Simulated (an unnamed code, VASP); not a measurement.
AlGa3N2 in VASP and in the unnamed code

```
Al Ga N
1.0
     3.15991    0.00000    0.00000
     0.00000    3.15991    0.00000
     0.00000    0.00000   10.56297
Al Ga N
1 3 2
Direct
  0.50000 0.50000 0.50000
  0.00000 0.00000 0.00000
  0.00000 0.00000 0.71455
  0.00000 0.00000 0.28545
  0.50000 0.50000 0.84736
  0.50000 0.50000 0.15264
```

Change from the starting cell: species swapped into the MgSc3Ru2 type (P4/mmm, No. 123).

Alike in both runs: task relaxation of cell and atoms; functional PBE; k mesh 6 × 6 × 2; occupations gaussian, width 0.1 eV; no spin polarisation.

```csv
,VASP,unnamed code
version,VASP 6.6.1,unnamed code
potentials or method,"VASP PAW PBE potentials, release 64 (Al, Ga_d, N), cutoff 600 eV","scalar-relativistic, plane waves, PAW"
valence electrons in the cell,52,52
```

|  | VASP | unnamed code | unnamed code less VASP |
| --- | --- | --- | --- |
| gap on the k mesh at the Fermi level, each at its own relaxed structure (eV) | none | none | - |
| relaxed volume (Å³/atom) | 14.10 | 14.09 | -0.007 |
| relaxed cell length with the largest relative difference (Å) | 10.064 | 10.061 | -0.0026 |

A gap of «none» marks a metal or a gap that the smearing closes.

Noted on VASP's run: the volume moved by over 15 %.

Cost of the runs:

- unnamed code: 70 s of wall time on 1 thread of an Arm Neoverse V2, started by `dft run input.yaml --threads 1 --pin off --max-ram 2560MiB --backend cpu --events-out ev --progress --plain --runs-dir out`.

Each time is that of a single run on a shared host, so it is rough. The unnamed code's time covers its whole relaxation, of 17 steps. The unnamed code was a development build. These times show the scale of the cost.
